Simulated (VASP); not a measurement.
**PtSe2: single point with PBE**

The system is PtSe2.

```
CELL_PARAMETERS angstrom
3.72865 0.00000 0.00000
-1.86433 3.22911 0.00000
0.00000 0.00000 5.27716
ATOMIC_POSITIONS crystal
Pt 0.00000 0.00000 0.00000
Se 0.33333 0.66667 0.24622
Se 0.66667 0.33333 0.75378
```

* Program: VASP 6.6.1
* Task: single point
* Functional: PBE
* Potentials or basis: VASP PAW PBE potentials, release 64 (Pt, Se)
* Cutoff: 500 eV
* k mesh: 6 × 6 × 4
* Occupations: fermi-dirac, width 0.02 eV
* Spin: no spin polarisation

```
Pressure               : 3.8 GPa
Largest force          : 0.172 eV/Å
Band gap on the k mesh : zero (bands 11 and 12 overlap by 0.15 eV)
```

Forces on the atoms (eV/Å):
```
Pt   0.000  0.000  0.000
Se   0.000  0.000  0.172
Se   0.000  0.000 -0.172
```

Stress tensor (GPa, compression positive):
```
4.36 0.00 0.00
0.00 4.36 0.00
0.00 0.00 2.57
```

Levels at points of the mesh, in eV from the Fermi level:
```
           k point  band 7  band 8  band 9  band 10  band 11  band 12  band 13  band 14  band 15  band 16
(0.00, 0.00, 0.00)   -3.92   -2.60   -1.02    -1.02     0.18     1.52     1.52     3.84     4.01     7.36
(0.50, 0.00, 0.00)   -3.55   -3.39   -3.32    -3.28    -2.94     0.70     2.15     4.61     5.67     7.03
(0.00, 0.00, 0.50)   -3.94   -2.89   -1.80    -1.35    -1.35     2.16     2.16     4.75     6.07     6.93
(0.50, 0.00, 0.50)   -3.48   -3.40   -3.13    -2.74    -1.52     1.07     1.48     4.23     4.78     6.88
```

It took 26 s on 1 thread of Intel(R) Xeon(R) Processor (Emerald Rapids), on a shared host, peak memory 0.19 GiB.

Caveat: the cell stands under pressure; spin-orbit coupling is left out, which moves the levels of the heavy elements.
